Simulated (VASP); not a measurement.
# Cd2Te (P4/mmm) in VASP: notebook, part 2 of 2

VASP 6.6.1. The steps go on from the part before.

## 3. Relaxation of cell and atoms, PBE

This run uses another cell than the first one, of 30.28 Å³/atom.

File INCAR:

```
ALGO     = Normal         # electronic algorithm
EDIFF    = 1E-7           # SCF threshold, eV
EDIFFG   = -0.08          # ionic threshold
ENCUT    = 500            # plane-wave cutoff, eV
GGA      = PE             # functional
GGA_COMPAT= False        
IBRION   = 2              # ionic algorithm
ISIF     = 3              # what is computed and relaxed
ISMEAR   = 0              # smearing method
LASPH    = True           # aspherical terms in the spheres
LCHARG   = False          # write CHGCAR
LREAL    = False          # projectors in reciprocal space
LWAVE    = False          # write WAVECAR
NELM     = 120            # most SCF steps
NELMIN   = 4            
NSW      = 36             # ionic steps
PREC     = Accurate       # precision mode
SIGMA    = 0.2            # smearing width, eV
```

File KPOINTS:

```
k-points
0
Gamma
  5 5 3
```

File POSCAR:

```
Cd2Te
1.0
    3.7991135600      0.0000000000      0.0000000000
    0.0000000000      3.7991135600      0.0000000000
    0.0000000000      0.0000000000      6.2945741300
Cd Te
2 1
Direct
    0.5000000000      0.5000000000      0.8116544000
    0.5000000000      0.5000000000      0.1883456000
    0.0000000000      0.0000000000      0.0000000000
```

Potentials or basis: VASP PAW PBE potentials, release 64 (Cd, Te).

On the command line:

```sh
$ cat potpaw_PBE.64/Cd/POTCAR potpaw_PBE.64/Te/POTCAR > POTCAR
$ mpirun -np 1 vasp_std > vasp.out
```

OUTCAR:

```text
EDIFF = 1E-7
   EDIFFG = -0.08
   ENCUT = 500
   GGA = PE
   IBRION = 2
   ISIF = 3
   ISMEAR = 0
   LASPH = True
   LREAL = False
   NELM = 120
   NELMIN = 4
   NSW = 36
   PREC = Accurate

 ion  position               nearest neighbor table
   1  0.500  0.500  0.812-   2 2.37   3 2.94   3 2.94   3 2.94   3 2.94
   2  0.500  0.500  0.188-   1 2.37   3 2.94   3 2.94   3 2.94   3 2.94
   3  0.000  0.000  0.000-   1 2.94   2 2.94   1 2.94   2 2.94   1 2.94   2 2.94   1 2.94   2 2.94

  LATTYP: Found a simple tetragonal cell.
 ALAT       =     3.7991135600
 C/A-ratio  =     1.6568533766

  Lattice vectors:

 A1 = (   3.7991135600,   0.0000000000,   0.0000000000)
 A2 = (   0.0000000000,   3.7991135600,   0.0000000000)
 A3 = (   0.0000000000,   0.0000000000,   6.2945741300)

Analysis of symmetry for initial positions (statically):
=====================================================================
 Subroutine PRICEL returns:
 Original cell was already a primitive cell.

 Routine SETGRP: Setting up the symmetry group for a
 simple tetragonal supercell.

 Subroutine GETGRP returns: Found 16 space group operations
 (whereof 16 operations were pure point group operations)
 out of a pool of 16 trial point group operations.

The static configuration has the point symmetry D_4h.

Analysis of symmetry for dynamics (positions and initial velocities):
=====================================================================
 Subroutine PRICEL returns:
 Original cell was already a primitive cell.

 Routine SETGRP: Setting up the symmetry group for a
 simple tetragonal supercell.

 Subroutine GETGRP returns: Found 16 space group operations
 (whereof 16 operations were pure point group operations)
 out of a pool of 16 trial point group operations.

The dynamic configuration has the point symmetry D_4h.

 Subroutine INISYM returns: Found 16 space group operations
 (whereof 16 operations are pure point group operations),
 and found     1 'primitive' translations
[... 106 lines left out ...]
  Fermi-wavevector in a.u.,A,eV,Ry     =   1.131544  2.138309 17.420802  1.280393
  Thomas-Fermi vector in A             =   2.268244
   LORBIT       =      0    0 simple, 1 ext, 2 COOP (PROOUT), +10 PAW based schemes
   GGA     = PE    functional components
   LHFCALC =     F    Hartree Fock is set to
   AEXX    =    0.0000 exact exchange contribution
   IVDW    =     0    specifies the selected vdW correction
   LEPSILON=     F    determine dielectric tensor
   LRPA    =     F    only Hartree local field effects (RPA)
 conjugate gradient relaxation of ions
 non-spin polarized calculation
 Gauss-broadening in eV      SIGMA  =   0.20
  energy-cutoff  :      500.00
  volume of cell :       90.85
 maximum number of plane-waves:      2324
 NGX is ok and might be reduce to    28

--------------------------------------- Ionic step        1  -------------------------------------------

 number of electron      29.9999985 magnetization

 Free energy of the ion-electron system (eV)
  ---------------------------------------------------
  ext. energy  EPLUGINS =         0.00000000
  ---------------------------------------------------
  free energy    TOTEN  =        -2.55633903 eV

  energy without entropy =       -2.52371524  energy(sigma->0) =       -2.54002713

------------------------ aborting loop because EDIFF is reached ----------------------------------------

  FORCE on cell =-STRESS in cart. coord.  units (eV):
  Direction    XX          YY          ZZ          XY          YZ          ZX
  --------------------------------------------------------------------------------------
  -------------------------------------------------------------------------------------
  Total        6.9466272      6.9466272     10.3722181      0.0000000      0.0000000      0.0000000
  in kB      122.5049604    122.5049604    182.9158418      0.0000000      0.0000000      0.0000000
  external PRESSURE =     142.6419209 kB  Pullay stress =       0.0000000 kB
[... 92 lines left out ...]
  FREE ENERGIE OF THE ION-ELECTRON SYSTEM (eV)
  ---------------------------------------------------
  free  energy   TOTEN  =        -4.0374665813 eV

  energy  without entropy=       -3.9904555095  energy(sigma->0) =       -4.01396105

[... ionic steps 4 to 16 ...]

--------------------------------------- Ionic step       17  -------------------------------------------

 number of electron      29.9999976 magnetization

------------------------ aborting loop because EDIFF is reached ----------------------------------------
[... 69 lines left out ...]
--------------------------------------- Ionic step       19  -------------------------------------------

 number of electron      30.0000022 magnetization

 Free energy of the ion-electron system (eV)
  ---------------------------------------------------
  ext. energy  EPLUGINS =         0.00000000
  ---------------------------------------------------
  free energy    TOTEN  =        -4.86356549 eV

  energy without entropy =       -4.84022563  energy(sigma->0) =       -4.85189556

 E-fermi :   2.4996     XC(G=0):  -9.2391

 val. band max:        2.2918807645   @ k =   0.2000   0.2000   0.3333
 cond. band min:       2.5200228179   @ k =   0.4000   0.0000   0.0000
 fundamental gap:      0.2281420534
 Fermi energy:         2.4996249674

 k-point     1 :       0.0000    0.0000    0.0000
  band No.  band energies     occupation
      1      -9.0131      2.00000
      2      -6.5337      2.00000
      3      -6.0499      2.00000
      4      -6.0499      2.00000
      5      -5.8655      2.00000
      6      -5.7188      2.00000
[... 283 lines left out ...]
  FREE ENERGIE OF THE ION-ELECTRON SYSTEM (eV)
  ---------------------------------------------------
  free  energy   TOTEN  =        -4.8635654920 eV

  energy  without entropy=       -4.8402256260  energy(sigma->0) =       -4.85189556

 reached required accuracy - stopping structural energy minimisation
```

OSZICAR:

```text
N       E                     dE             d eps       ncg     rms          rms(c)
DAV:   1     0.195780412684E+03    0.19578E+03   -0.14041E+04   456   0.137E+03
DAV:   2     0.476965786589E+01   -0.19101E+03   -0.18560E+03   486   0.352E+02
DAV:   3    -0.276296588368E+01   -0.75326E+01   -0.74075E+01   532   0.715E+01
[... 220 lines left out ...]
DAV:   5    -0.486355716021E+01    0.11756E-03   -0.85094E-04   486   0.299E-01    0.101E-01
DAV:   6    -0.486356071189E+01   -0.35517E-05   -0.55014E-05   482   0.744E-02    0.625E-02
DAV:   7    -0.486356508049E+01   -0.43686E-05   -0.64387E-06   462   0.170E-02    0.105E-02
DAV:   8    -0.486356557002E+01   -0.48954E-06   -0.43205E-07   464   0.552E-03    0.161E-03
DAV:   9    -0.486356549199E+01    0.78030E-07   -0.70913E-08   288   0.238E-03
  19 F= -.48635655E+01 E0= -.48518956E+01  d E =-.120072E-01
```

CONTCAR:

```text
Cd2Te
   1.00000000000000
     3.9630912152444262    0.0000000000000000    0.0000000000000000
     0.0000000000000000    3.9630912152444262    0.0000000000000000
     0.0000000000000001    0.0000000000000000    5.8232924293135611
  Cd              Te
     2     1
Direct
     0.5000000000000000    0.5000000000000000    0.7339170560539342
     0.5000000000000000    0.5000000000000000    0.2660829439460659
     0.0000000000000000    0.0000000000000000    0.0000000000000000

  0.00000000E+00  0.00000000E+00  0.00000000E+00
  0.00000000E+00  0.00000000E+00  0.00000000E+00
  0.00000000E+00  0.00000000E+00  0.00000000E+00
```

It took 4.4 min on 1 thread of Intel Xeon 8481C, shared host; peak memory 0.2 GiB.

What came out:

```
Free energy                           : -4.8636 eV
Relaxed volume                        : 30.49 Å³/atom
Relaxed cell                          : a = 3.963 Å, b = 3.963 Å, c = 5.823 Å, α = 90.00°, β = 90.00°, γ = 90.00°
Space group after relaxing (to 0.1 Å) : P4/mmm (No. 123)
Energy gained by relaxing             : 769.1 meV/atom
Ionic steps                           : 19
Pressure after relaxing               : 0.3 GPa
Largest force after relaxing          : 0.008 eV/Å
Band gap on the k mesh                : zero (bands 15 and 16 overlap by 0.51 eV)
```

Forces on the atoms (eV/Å):
```
Cd   0.000  0.000 -0.008
Cd   0.000  0.000  0.008
Te   0.000  0.000  0.000
```

The path:
| step | energy change (eV) | largest force (eV/Å) | pressure (GPa) | volume (Å³) |
| --- | --- | --- | --- | --- |
| 1 | 0.0000 | 5.7400 | 14.26 | 90.85 |
| 2 | -1.1578 | 0.1466 | -3.96 | 131.01 |
| 3 | -1.4811 | 0.5728 | -1.13 | 112.33 |
| 4 | -1.4810 | 0.6075 | -1.00 | 111.87 |
| 5 | -1.5645 | 0.7506 | -1.00 | 108.92 |
| 6 | -1.8901 | 1.1553 | -0.66 | 100.16 |
| 7 | -2.0173 | 0.5806 | 6.33 | 83.09 |
| 8 | -2.0882 | 1.3470 | 0.62 | 93.73 |
| 9 | -2.1978 | 0.9900 | 2.44 | 88.38 |
| 10 | -2.1960 | 0.8492 | 2.92 | 87.45 |
| 11 | -2.2193 | 0.2447 | 2.87 | 87.44 |
| 12 | -2.2194 | 0.2565 | 2.87 | 87.44 |
| 13 | -2.2554 | 0.2225 | 1.89 | 89.11 |
| 14 | -2.2944 | 0.1664 | -0.07 | 93.17 |
| 15 | -2.2952 | 0.1602 | -0.33 | 93.81 |
| 16 | -2.2952 | 0.1591 | -0.39 | 93.94 |
| 17 | -2.2980 | 0.1418 | -0.33 | 93.69 |
| 18 | -2.3043 | 0.0947 | -0.15 | 92.95 |
| 19 | -2.3072 | 0.0080 | 0.27 | 91.46 |

Final structure:
```xyz
3
Lattice="3.9631 0.0000 0.0000 0.0000 3.9631 0.0000 0.0000 0.0000 5.8233" Properties=species:S:1:pos:R:3 pbc="T T T"
Cd    1.9815    1.9815    4.2738
Cd    1.9815    1.9815    1.5495
Te    0.0000    0.0000    0.0000
```

Levels at points of the mesh, in eV from the Fermi level:
| k point | band 12 | band 13 | band 14 | band 15 | band 16 | band 17 | band 18 | band 19 |
| --- | --- | --- | --- | --- | --- | --- | --- | --- |
| (0.00, 0.00, 0.00) | -3.29 | -3.24 | -0.90 | -0.90 | 1.12 | 4.42 | 5.00 | 6.90 |

Caveat: semilocal functionals underestimate gaps, and a narrow one can read as zero; spin-orbit coupling is left out, which moves the levels of the heavy elements.

## 4. Single point, PBE

This run uses another cell than the first one, of 33.98 Å³/atom.

File INCAR:

```
ALGO = Normal ; EDIFF = 1E-6
ENCUT = 500 ; GGA = PE
GGA_COMPAT = False ; ISIF = 2
ISMEAR = 0 ; LASPH = True
LCHARG = False ; LREAL = False
LWAVE = False ; NBANDS = 22
NELM = 120 ; PREC = Accurate
SIGMA = 0.2
```

File KPOINTS:

```
k-points
0
Gamma
  6 6 3
```

File POSCAR:

```
Cd2Te
1.0
    4.3085412725      0.0000000000      0.0000000000
    0.0000000000      4.3085412725      0.0000000000
    0.0000000000      0.0000000000      5.4912593336
Cd Te
2 1
Direct
    0.0000000000      0.0000000000      0.0000000000
    0.5000000000      0.5000000000      0.0000000000
    0.5000000000      0.5000000000      0.5000000000
```

Potentials or basis: VASP PAW PBE potentials, release 64 (Cd, Te).

On the command line:

```sh
$ cat potpaw_PBE.64/Cd/POTCAR potpaw_PBE.64/Te/POTCAR > POTCAR
$ mpirun -np 1 vasp_std > vasp.out
```

OUTCAR:

```text
EDIFF = 1E-6
   ENCUT = 500
   GGA = PE
   ISIF = 2
   ISMEAR = 0
   LASPH = True
   LREAL = False
   NELM = 120
   PREC = Accurate

 ion  position               nearest neighbor table
   1  0.000  0.000  0.000-   2 3.05   2 3.05   2 3.05   2 3.05
   2  0.500  0.500  0.000-   3 2.75   3 2.75   1 3.05   1 3.05   1 3.05   1 3.05
   3  0.500  0.500  0.500-   2 2.75   2 2.75

  LATTYP: Found a simple tetragonal cell.
[... 688 lines left out ...]
------------------------ aborting loop because EDIFF is reached ----------------------------------------

  FORCE on cell =-STRESS in cart. coord.  units (eV):
  Direction    XX          YY          ZZ          XY          YZ          ZX
  --------------------------------------------------------------------------------------
  -------------------------------------------------------------------------------------
  Total        0.0963965      0.0963965      0.3448524      0.0000000      0.0000000     -0.0000000
  in kB        1.5150925      1.5150925      5.4201509      0.0000000      0.0000000     -0.0000000
  external PRESSURE =       2.8167787 kB  Pullay stress =       0.0000000 kB

 VOLUME and BASIS-vectors are now :
 -----------------------------------------------------------------------------
  energy-cutoff  :      500.00
  volume of cell :      101.94
      direct lattice vectors                 reciprocal lattice vectors
     4.308541273  0.000000000  0.000000000     0.232097115  0.000000000  0.000000000
     0.000000000  4.308541273  0.000000000     0.000000000  0.232097115  0.000000000
     0.000000000  0.000000000  5.491259334     0.000000000  0.000000000  0.182107589

 POSITION                                       TOTAL-FORCE (eV/Angst)
 -----------------------------------------------------------------------------------
      0.00000      0.00000      0.00000         0.000000      0.000000      0.000000
      2.15427      2.15427      0.00000         0.000000      0.000000      0.000000
      2.15427      2.15427      2.74563         0.000000      0.000000      0.000000
 -----------------------------------------------------------------------------------
    total drift:                                0.000000     -0.000000     -0.000000

  FREE ENERGIE OF THE ION-ELECTRON SYSTEM (eV)
  ---------------------------------------------------
  free  energy   TOTEN  =        -4.0652456730 eV

  energy  without entropy=       -4.0276332484  energy(sigma->0) =       -4.04643946
```

Run time: 24 s. Hardware: 1 thread of Intel Xeon 8481C, shared host; peak memory 0.21 GiB.

Results:

```
Free energy            : -4.0652 eV
Pressure               : 0.3 GPa
Band gap on the k mesh : zero (bands 15 and 16 overlap by 0.77 eV)
```

Levels at points of the mesh, in eV from the Fermi level:
```
           k point  band 13  band 14  band 15  band 16  band 17  band 18
(0.00, 0.00, 0.00)    -3.22    -0.57    -0.57     2.54     3.71     3.71
(0.50, 0.00, 0.00)    -2.71    -2.24    -0.38    -0.09     3.05     5.14
(0.50, 0.50, 0.00)    -2.48    -2.48    -1.10    -0.25     1.24     1.24
```

Caveat: the k points lie up to 0.38 Å⁻¹ apart, too coarse for converged energies and pressures of a metal; semilocal functionals underestimate gaps, and a narrow one can read as zero; spin-orbit coupling is left out, which moves the levels of the heavy elements.

## 5. Overview

```tsv
task	cell	k mesh	gap on the mesh (eV)	pressure (GPa)	largest force (eV/Å)
single point	a = 3.986, b = 3.986, c = 5.793 Å, 3 atoms, atomic positions A	5 × 5 × 3	none	0.2	0.02
relaxation of cell and atoms	relaxed from a = 3.799, b = 3.799, c = 6.295 Å, 3 atoms, atomic positions B	5 × 5 × 3	none	0.3	0.01
single point	a = 4.309, b = 4.309, c = 5.491 Å, 3 atoms, atomic positions C	6 × 6 × 3	none	0.3	-
```

Alike in all rows: level PBE; potentials or basis VASP PAW PBE potentials, release 64 (Cd, Te); no spin polarisation; cutoff (eV) 500; smearing gaussian 0.2 eV.

Caveats: some runs use coarse meshes; semilocal functionals underestimate gaps, and a narrow one can read as zero; spin-orbit coupling is left out, which moves the levels of the heavy elements.

Absolute energies hang on the potentials; compare differences alone.

The gap in the log of VASP goes by the Fermi energy; the results here count the filled bands.